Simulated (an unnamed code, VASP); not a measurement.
## One calculation of In3TeMo3, two programs

```
CELL_PARAMETERS angstrom
5.47816 0.00000 0.00000
0.00000 5.47816 0.00000
0.00000 0.00000 5.47816
ATOMIC_POSITIONS crystal
In 0.00000 0.50000 0.50000
In 0.50000 0.00000 0.50000
In 0.50000 0.50000 0.00000
Te 0.00000 0.00000 0.00000
Mo 0.50000 0.00000 0.00000
Mo 0.00000 0.50000 0.00000
Mo 0.00000 0.00000 0.50000
```

Alike in both runs: functional PBE; k mesh 3 × 3 × 3; occupations gaussian, width 0.2 eV; no spin polarisation.

The unnamed code relaxed the structure, and its values are those at the end. VASP's run is a single point on that final structure, the one shown.

```csv
,VASP,unnamed code
version,VASP 6.6.1,unnamed code
potentials or method,"VASP PAW PBE potentials, release 64 (In_d, Te, Mo_sv)","scalar-relativistic, plane waves, PAW"
plane-wave cutoff (eV),500,420
valence electrons in the cell,87,97
```

```tsv
	VASP	unnamed code	unnamed code less VASP
gap on the k mesh at the Fermi level (eV)	none	none	-
pressure (GPa)	-0.1	-0.2	-0.06
```

A gap of «none» marks a metal or a gap that the smearing closes. VASP's potentials hold 87 valence electrons a cell and the unnamed code's 97, so a difference there can come from the potentials and not from the codes.

The k mesh is coarse, so the values compare programs but aren't converged. Neither program's run includes spin-orbit coupling.

How long it took:

- unnamed code: 14 s of wall time on 1 thread of an Arm Neoverse V2, started by `dft run input.yaml --threads 1 --pin off --max-ram 2560MiB --backend cpu --events-out ev --progress --plain --runs-dir out`.

Each run was timed once on a shared host, so it is rough. The unnamed code's time covers its whole relaxation, of 4 steps. The unnamed code was a development build. These times show the scale of the cost.
